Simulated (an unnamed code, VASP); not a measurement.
# One calculation of PtSO, two programs

Contents of INCAR:

```
PREC = Accurate ; ENCUT = 520
EDIFF = 1E-6 ; ISMEAR = -1
SIGMA = 0.02 ; LREAL = False
LASPH = True ; NELM = 60
ALGO = Normal ; ISIF = 2
LWAVE = False ; LCHARG = True
LDIPOL = True ; IDIPOL = 3
DIPOL = 0.5 0.5 0.309 ; GGA = PE
LELF = True ; LVHAR = True
LVACPOTAV = True ; NBANDS = 18
```

The input KPOINTS:

```
Automatic mesh
0
Gamma
  12 12 1
```

File POSCAR:

```
PtSO
1.0
    3.3429145617      0.0000000000      0.0000000000
   -1.6714572809      2.8950489331      0.0000000000
    0.0000000000      0.0000000000     29.1078253048
Pt O S
1 1 1
Direct
    0.0000000000      0.0000000000      0.3119033168
    0.3333333333      0.6666666667      0.3450409948
    0.6666666667      0.3333333333      0.2706413021
```

Input for the unnamed code:

```yaml
crystal:
  lattice:
    - [3.3429145617, 0.0, 0.0]
    - [-1.6714572809, 2.8950489331, 0.0]
    - [0.0, 0.0, 29.1078253048]
  atoms:
    - { symbol: Pt, position: [0.0, 0.0, 0.3119033168] }
    - { symbol: O, position: [0.3333333333, 0.6666666667, 0.3450409948] }
    - { symbol: S, position: [0.6666666667, 0.3333333333, 0.2706413021] }
  periodic: [true, true, false]
kpoints:
  mp_grid: { grid: [12, 12, 1] }
  band_path:
    path:
      - [0.0, 0.0, 0.0]
      - [0.5, 0.0, 0.0]
      - [0.3333333333, 0.3333333333, 0.0]
      - [-0.109375, 0.21875, 0.0]
    npoints: 1
hamiltonian:
  xc: pbe
scf:
  occupations: { method: fermi_dirac, width: 0.02 }
  n_extra_bands: 4
output:
  forces: true
  stress: true
  eigenvalues: true
```

Alike in both runs: task single point; functional PBE; k mesh 12 × 12 × 1; occupations fermi-dirac, width 0.02 eV; no spin polarisation.

|  | VASP | unnamed code |
| --- | --- | --- |
| version | VASP 6.6.1 | unnamed code |
| potentials or method | VASP PAW PBE potentials, release 64 (Pt, O, S) | plane waves, PAW |
| plane-wave cutoff (eV) | 520 | 420 |
| valence electrons in the cell | 22 | 30 |

```tsv
	VASP	unnamed code	unnamed code less VASP
gap on the k mesh at the Fermi level (eV)	1.29	1.30	+0.018
rms of the force components (eV/Å)	0.127	0.127	-0.0001
```

Atom by atom the forces differ by 0.016 eV/Å (rms over components). VASP's potentials hold 22 valence electrons a cell and the unnamed code's 30, so a difference there can come from the potentials and not from the codes.

Neither program's run includes spin-orbit coupling.

Run times:

|  | unnamed code | VASP |
| --- | --- | --- |
| wall time | 3.2 s | not given |
| run on | 4 threads | 1 core |
| processor | Arm Neoverse V2 | Intel Xeon 6975P-C (Granite Rapids) |
| launch command | `dft run input.yaml --threads 4 --pin off --max-ram 5529MiB --backend cpu --events-out ev --progress --plain --runs-dir out` | `mpirun -np 1 vasp_std > vasp.out` |

Each run was timed once on a host shared with other jobs, which can slow it. A time includes anything else that the run computed. The unnamed code was a development build.
